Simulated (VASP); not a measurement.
# S (Fm-3m) in VASP: a series of runs

S is run at these levels: LDA, BLYP+D3(BJ), PBEsol+D3(BJ); tasks: relaxation of cell and atoms, single point.

Program: VASP 6.6.1. These are calculated values, not measurements. Logs are shortened: lines on timing, memory, paths and dates and some standing lists are left out, and cuts for length are marked.

### Step 1. The cell of the first run

It takes space group Fm-3m (No. 225, cubic). Conventional cell: a = 3.989 Å, b = 3.989 Å, c = 3.989 Å, α = 90.00°, β = 90.00°, γ = 90.00°. Within 3.7 Å of S (site symmetry m-3m) lie 12 S at 2.82 Å.

This isn't the form of S at room conditions, which is orthorhombic, of S8 rings.

### Step 2. Relaxation of cell and atoms, LDA

File INCAR:

```
PREC = Accurate ; ENCUT = 500
EDIFF = 1E-7 ; ISMEAR = -1
SIGMA = 0.1 ; LREAL = False
LASPH = True ; NELM = 120
ALGO = Normal ; ISIF = 3
LWAVE = False ; LCHARG = False
GGA = CA ; IBRION = 2
NSW = 80 ; EDIFFG = -0.02
GGA_COMPAT = False ; NELMIN = 4
```

File KPOINTS:

```
regular mesh
0
Gamma
  10 10 10
```

File POSCAR:

```
S
1.0
    0.0000000000      1.9943503400      1.9943503400
    1.9943503400      0.0000000000      1.9943503400
    1.9943503400      1.9943503400      0.0000000000
S
1
Direct
    0.0000000000      0.0000000000      0.0000000000
```

Potentials or basis: VASP PAW LDA potentials, release 64 (S).

Launch:

```console
$ cat potpaw_LDA.64/S/POTCAR > POTCAR
$ mpirun -np 1 vasp_std > vasp.out
```

OUTCAR:

```text
PREC = Accurate
   ENCUT = 500
   EDIFF = 1E-7
   ISMEAR = -1
   LREAL = False
   LASPH = True
   NELM = 120
   ISIF = 3
   GGA = CA
   IBRION = 2
   NSW = 80
   EDIFFG = -0.02
   NELMIN = 4

 ion  position               nearest neighbor table
   1  0.000  0.000  0.000-

  LATTYP: Found a face centered cubic cell.
 ALAT       =     3.9887006800

  Lattice vectors:

 A1 = (   0.0000000000,   1.9943503400,   1.9943503400)
 A2 = (   1.9943503400,   0.0000000000,   1.9943503400)
 A3 = (   1.9943503400,   1.9943503400,   0.0000000000)

Analysis of symmetry for initial positions (statically):
=====================================================================
 Subroutine PRICEL returns:
 Original cell was already a primitive cell.

 Routine SETGRP: Setting up the symmetry group for a
 face centered cubic supercell.

 Subroutine GETGRP returns: Found 48 space group operations
 (whereof 48 operations were pure point group operations)
 out of a pool of 48 trial point group operations.

The static configuration has the point symmetry O_h .

Analysis of symmetry for dynamics (positions and initial velocities):
=====================================================================
 Subroutine PRICEL returns:
 Original cell was already a primitive cell.

 Routine SETGRP: Setting up the symmetry group for a
 face centered cubic supercell.

 Subroutine GETGRP returns: Found 48 space group operations
 (whereof 48 operations were pure point group operations)
 out of a pool of 48 trial point group operations.

The dynamic configuration has the point symmetry O_h .

 Subroutine INISYM returns: Found 48 space group operations
 (whereof 48 operations are pure point group operations),
 and found     1 'primitive' translations

----------------------------------------------------------------------------------------

                                     Primitive cell

  volume of cell :      15.8648

  direct lattice vectors                    reciprocal lattice vectors
     0.000000000  1.994350340  1.994350340    -0.250708208  0.250708208  0.250708208
     1.994350340  0.000000000  1.994350340     0.250708208 -0.250708208  0.250708208
     1.994350340  1.994350340  0.000000000     0.250708208  0.250708208 -0.250708208

  length of vectors
     2.820437299  2.820437299  2.820437299     0.434239354  0.434239354  0.434239354

[... 90 lines left out ...]
   NUPDOWN=      -1.0000    fix difference up-down
   EMIN   =  10.00;   EMAX   =-10.00  energy-range for DOS
   EFERMI =   0.00;   METHOD = LEGACY
   ISMEAR =    -1;   SIGMA  =   0.10  broadening in eV -4-tet -1-fermi 0-gaus
   EFERMI_NEDOS =   21; number of points for ismear=-14 and -15
   IALGO  =     38    algorithm
   IMIX   =      4    mixing-type and parameters
     AMIX     =   0.40;   BMIX     =  1.00
     AMIX_MAG =   1.60;   BMIX_MAG =  1.00
  volume/ion in A,a.u.               =      15.86       107.06
  Fermi-wavevector in a.u.,A,eV,Ry     =   1.183897  2.237240 19.070080  1.401611
  Thomas-Fermi vector in A             =   2.320122
   LORBIT       =      0    0 simple, 1 ext, 2 COOP (PROOUT), +10 PAW based schemes
   GGA     = CA    functional components
   LHFCALC =     F    Hartree Fock is set to
   AEXX    =    0.0000 exact exchange contribution
   IVDW    =     0    specifies the selected vdW correction
   LEPSILON=     F    determine dielectric tensor
   LRPA    =     F    only Hartree local field effects (RPA)
 conjugate gradient relaxation of ions
 non-spin polarized calculation
  energy-cutoff  :      500.00
  volume of cell :       15.86
 maximum number of plane-waves:       412
 NGX is ok and might be reduce to    24

--------------------------------------- Ionic step        1  -------------------------------------------

 number of electron       5.9999999 magnetization

 Free energy of the ion-electron system (eV)
  ---------------------------------------------------
  ext. energy  EPLUGINS =         0.00000000
  ---------------------------------------------------
  free energy    TOTEN  =        -3.68733354 eV

  energy without entropy =       -3.66323381  energy(sigma->0) =       -3.67528367

------------------------ aborting loop because EDIFF is reached ----------------------------------------

  FORCE on cell =-STRESS in cart. coord.  units (eV):
  Direction    XX          YY          ZZ          XY          YZ          ZX
  --------------------------------------------------------------------------------------
  -------------------------------------------------------------------------------------
  Total       -0.6829927     -0.6829927     -0.6829927      0.0000000     -0.0000000     -0.0000000
  in kB      -68.9750879    -68.9750879    -68.9750879      0.0000000     -0.0000000     -0.0000000
  external PRESSURE =     -68.9750879 kB  Pullay stress =       0.0000000 kB
[... 57 lines left out ...]
--------------------------------------- Ionic step        3  -------------------------------------------

 number of electron       6.0000001 magnetization

 Free energy of the ion-electron system (eV)
  ---------------------------------------------------
  ext. energy  EPLUGINS =         0.00000000
  ---------------------------------------------------
  free energy    TOTEN  =        -3.71548134 eV

  energy without entropy =       -3.69574265  energy(sigma->0) =       -3.70561200

 E-fermi :   8.4880     XC(G=0): -11.7097

 val. band max:        8.4150302391   @ k =   0.5000   0.3000   0.0000
 cond. band min:       8.6919018550   @ k =  -0.3000   0.3000   0.1000
 fundamental gap:      0.2768716159
 Fermi energy:         8.4879988430

 k-point     1 :       0.0000    0.0000    0.0000
  band No.  band energies     occupation
      1      -8.9633      2.00000
      2      12.1312      0.00000
      3      12.1312      0.00000
      4      12.1312      0.00000
      5      20.6662      0.00000
      6      20.6662      0.00000
      7      20.6662      0.00000
[... 221 lines left out ...]
 k-point    24 :       0.4000    0.3000    0.0000
  band No.  band energies     occupation
      1      -4.8343      2.00000
      2       4.5405      2.00000
      3       7.4727      1.99992
      4       8.3798      1.49386
      5      15.1546      0.00000
      6      16.3668      0.00000
      7      27.2476      0.00000

 [... further k-points ...]

------------------------ aborting loop because EDIFF is reached ----------------------------------------

  FORCE on cell =-STRESS in cart. coord.  units (eV):
  Direction    XX          YY          ZZ          XY          YZ          ZX
  --------------------------------------------------------------------------------------
  -------------------------------------------------------------------------------------
  Total        0.0014514      0.0014514      0.0014514      0.0000000      0.0000000     -0.0000000
  in kB        0.1587524      0.1587524      0.1587524      0.0000000      0.0000000     -0.0000000
  external PRESSURE =       0.1587524 kB  Pullay stress =       0.0000000 kB
[... 16 lines left out ...]
  FREE ENERGIE OF THE ION-ELECTRON SYSTEM (eV)
  ---------------------------------------------------
  free  energy   TOTEN  =        -3.7154813435 eV

  energy  without entropy=       -3.6957426468  energy(sigma->0) =       -3.70561200

 reached required accuracy - stopping structural energy minimisation
```

Wall time 6.3 s (1 thread of Intel Xeon 8481C, shared host); peak memory 0.12 GiB.

Results:

```yaml
Free_energy: -3.7155 eV
Relaxed_volume: 14.65 Å³/atom
Relaxed_cell: a = 2.746 Å, b = 2.746 Å, c = 2.746 Å, α = 60.00°, β = 60.00°, γ = 60.00°
Space_group_after_relaxing_to_0.1_Å: Fm-3m (No. 225)
Energy_gained_by_relaxing: 28.1 meV/atom
Ionic_steps: 3
Pressure_after_relaxing: 0.0 GPa
Band_gap_on_the_k_mesh: zero (bands 3 and 4 overlap by 6.38 eV)
```

Step by step:
```csv
step,energy change (eV),largest force (eV/Å),pressure (GPa),volume (Å³)
1,0.0000,0.0000,-6.90,15.86
2,-0.0260,0.0000,2.27,14.35
3,-0.0281,0.0000,0.02,14.65
```

Final structure:
```
CELL_PARAMETERS angstrom
0.00000 1.94200 1.94200
1.94200 0.00000 1.94200
1.94200 1.94200 0.00000
ATOMIC_POSITIONS crystal
S 0.00000 0.00000 0.00000
```

Levels at points of the mesh, in eV from the Fermi level:
```
           k point  band 1  band 2  band 3  band 4  band 5  band 6  band 7
(0.00, 0.00, 0.00)  -17.45    3.64    3.64    3.64   12.18   12.18   12.18
(0.50, 0.00, 0.00)  -12.80   -8.12    2.19    2.19    9.73   11.33   11.33
(0.50, 0.50, 0.00)  -10.89   -7.01   -0.87   -0.87    5.14    5.53   22.71
```

### Step 3. Single point, BLYP+D3(BJ)

This run uses another cell than the first one, of 16.31 Å³/atom.

File INCAR:

```
SYSTEM = S
  AGGAC = 1.0
  AGGAX = 1.0
  ALDAC = 0.0
  ALDAX = 1.0
  ALGO = Normal
  EDIFF = 1E-6
  ENCUT = 500
  GGA = B5
  GGA_COMPAT = .False.
  ISIF = 2
  ISMEAR = -1
  IVDW = 12
  LASPH = .True.
  LCHARG = .True.
  LELF = .True.
  LREAL = .False.
  LVHAR = .True.
  LWAVE = .False.
  NBANDS = 9
  NELM = 120
  PREC = Accurate
  SIGMA = 0.1
  VDW_A1 = 0.4298
  VDW_A2 = 4.2359
  VDW_S6 = 1.0
  VDW_S8 = 2.6996
```

File KPOINTS:

```
k-points
0
Gamma
  10 10 10
  0 0 0
```

File POSCAR:

```
S
1.0
    0.0000000000      2.0130185313      2.0130185313
    2.0130185313      0.0000000000      2.0130185313
    2.0130185313      2.0130185313      0.0000000000
S
1
Direct
    0.0000000000      0.0000000000      0.0000000000
```

Potentials or basis: VASP PAW PBE potentials, release 64 (S).

Launch:

```console
$ cat potpaw_PBE.64/S/POTCAR > POTCAR
$ mpirun -np 1 vasp_std > vasp.out
```

Wall time 9.8 s (1 thread of Intel Xeon 8481C, shared host); peak memory 0.14 GiB.

The run converged. Its results:

```yaml
Free_energy: -2.9431 eV
Pressure: -0.1 GPa
Band_gap_on_the_k_mesh: zero (bands 3 and 4 overlap by 5.11 eV)
Dispersion_energy_per_atom: -0.785 eV
```

Levels at points of the mesh, in eV from the Fermi level:
```tsv
k point	band 1	band 2	band 3	band 4	band 5	band 6	band 7
(0.00, 0.00, 0.00)	-16.31	2.96	2.96	2.96	12.23	12.23	12.23
(0.50, 0.00, 0.00)	-12.49	-6.97	1.74	1.74	9.60	11.51	11.51
(0.50, 0.50, 0.00)	-10.98	-6.05	-0.80	-0.80	5.83	6.32	21.55
```

Caveat: the PAW data sets were made with another functional, which shifts forces and pressure a little.

### Step 4. Single point, PBEsol+D3(BJ)

This run uses another cell than the first one, of 14.32 Å³/atom.

File INCAR:

```
  PREC = Accurate
  ENCUT = 500
  EDIFF = 1E-6
  ISMEAR = -1
  SIGMA = 0.1
  LREAL = False
  LASPH = True
  NELM = 120
  ALGO = Normal
  ISIF = 2
  LWAVE = False
  LCHARG = True
  GGA = PS
  IVDW = 12
  LELF = True
  LVHAR = True
  NBANDS = 9
  GGA_COMPAT = False
```

File KPOINTS:

```
regular mesh
0
Gamma
  10 10 10
```

File POSCAR:

```
S
1.0
    0.0000000000      1.9275189945      1.9275189945
    1.9275189945      0.0000000000      1.9275189945
    1.9275189945      1.9275189945      0.0000000000
S
1
Direct
    0.0000000000      0.0000000000      0.0000000000
```

Potentials or basis: VASP PAW PBE potentials, release 64 (S).

Launch:

```console
$ cat potpaw_PBE.64/S/POTCAR > POTCAR
$ mpirun -np 1 vasp_std > vasp.out
```

OUTCAR:

```text
PREC = Accurate
   ENCUT = 500
   EDIFF = 1E-6
   ISMEAR = -1
   LREAL = False
   LASPH = True
   NELM = 120
   ISIF = 2
   GGA = PS
   IVDW = 12
 IVDW          = 12

 ion  position               nearest neighbor table
   1  0.000  0.000  0.000-

  LATTYP: Found a face centered cubic cell.
 ALAT       =     3.8550379890

  Lattice vectors:

[... 463 lines left out ...]
      4       8.7902      1.46907
      5      15.4599      0.00000
      6      16.7337      0.00000
      7      27.8467      0.00000
      8      28.5504      0.00000
      9      31.6663      0.00000

 [... further k-points ...]

------------------------ aborting loop because EDIFF is reached ----------------------------------------

 Edisp (eV)   -0.33385

 E8    (eV) :    -0.1918

  FORCE on cell =-STRESS in cart. coord.  units (eV):
  Direction    XX          YY          ZZ          XY          YZ          ZX
  --------------------------------------------------------------------------------------
  -------------------------------------------------------------------------------------
  Total       0.00555     0.00555     0.00555     0.00000     0.00000     0.00000
  in kB       0.62039     0.62039     0.62039     0.00000     0.00000     0.00000
  external pressure =        0.62 kB  Pullay stress =        0.00 kB

 VOLUME and BASIS-vectors are now :
 -----------------------------------------------------------------------------
  energy-cutoff  :      500.00
  volume of cell :       14.32
      direct lattice vectors                 reciprocal lattice vectors
     0.000000000  1.927518994  1.927518994    -0.259400816  0.259400816  0.259400816
     1.927518994  0.000000000  1.927518994     0.259400816 -0.259400816  0.259400816
     1.927518994  1.927518994  0.000000000     0.259400816  0.259400816 -0.259400816

 POSITION                                       TOTAL-FORCE (eV/Angst)
 -----------------------------------------------------------------------------------
      0.00000      0.00000      0.00000         0.000000      0.000000      0.000000
 -----------------------------------------------------------------------------------
    total drift:                                0.000000     -0.000000     -0.000000

  FREE ENERGIE OF THE ION-ELECTRON SYSTEM (eV)
  ---------------------------------------------------
  free  energy   TOTEN  =        -3.6872275595 eV

  energy  without entropy=       -3.6685600993  energy(sigma->0) =       -3.67789383
```

stdout:

```text
POSCAR found type information on POSCAR S
 POSCAR found :  1 types and       1 ions
 scaLAPACK will be used
 -----------------------------------------------------------------------------
|                                                                             |
|                                                                             |
|     You enforced a specific xc type in the INCAR file but a different       |
|     I HOPE YOU KNOW WHAT YOU ARE DOING!                                     |
|                                                                             |
 -----------------------------------------------------------------------------

 LDA part: xc-table for (Slater+PW92), standard interpolation
 POSCAR, INCAR and KPOINTS ok, starting setup
 FFT: planning ... GRIDC
 FFT: planning ... GRID_SOFT
 FFT: planning ... GRID
 WAVECAR not read
 entering main loop
```

Run time: 4.2 s. Hardware: 1 thread of Intel Xeon 8481C, shared host; peak memory 0.13 GiB.

What came out:

```
Free energy                : -3.6872 eV
Pressure                   : 0.1 GPa
Band gap on the k mesh     : zero (bands 3 and 4 overlap by 6.69 eV)
Dispersion energy per atom : -0.334 eV
```

Levels at points of the mesh, in eV from the Fermi level:
| k point | band 1 | band 2 | band 3 | band 4 | band 5 | band 6 | band 7 |
| --- | --- | --- | --- | --- | --- | --- | --- |
| (0.00, 0.00, 0.00) | -17.77 | 3.82 | 3.82 | 3.82 | 12.18 | 12.18 | 12.18 |
| (0.50, 0.00, 0.00) | -12.96 | -8.37 | 2.30 | 2.30 | 9.80 | 11.31 | 11.31 |
| (0.50, 0.50, 0.00) | -10.96 | -7.23 | -0.89 | -0.89 | 5.05 | 5.39 | 22.97 |

Caveat: the PAW data sets were made with another functional, which shifts forces and pressure a little.

### Step 5. Overview

```csv
task,level,potentials or basis,cell,gap on the mesh (eV),pressure (GPa)
relaxation of cell and atoms,LDA,"VASP PAW LDA potentials, release 64 (S)","relaxed from a = 2.820 Å, angles 60.0°, 1 atom",none,0.0
single point,BLYP+D3(BJ),"VASP PAW PBE potentials, release 64 (S)","a = 2.847 Å, angles 60.0°, 1 atom",none,-0.1
single point,PBEsol+D3(BJ),"VASP PAW PBE potentials, release 64 (S)","a = 2.726 Å, angles 60.0°, 1 atom",none,0.1
```

Alike in all rows: no spin polarisation; k mesh 10 × 10 × 10; cutoff (eV) 500; smearing fermi-dirac 0.1 eV.

Caveats: the PAW data sets were made with another functional, which shifts forces and pressure a little (at least some runs).

Absolute energies hang on the potentials; compare differences alone.

The gap in the log of VASP goes by the Fermi energy; the results here count the filled bands.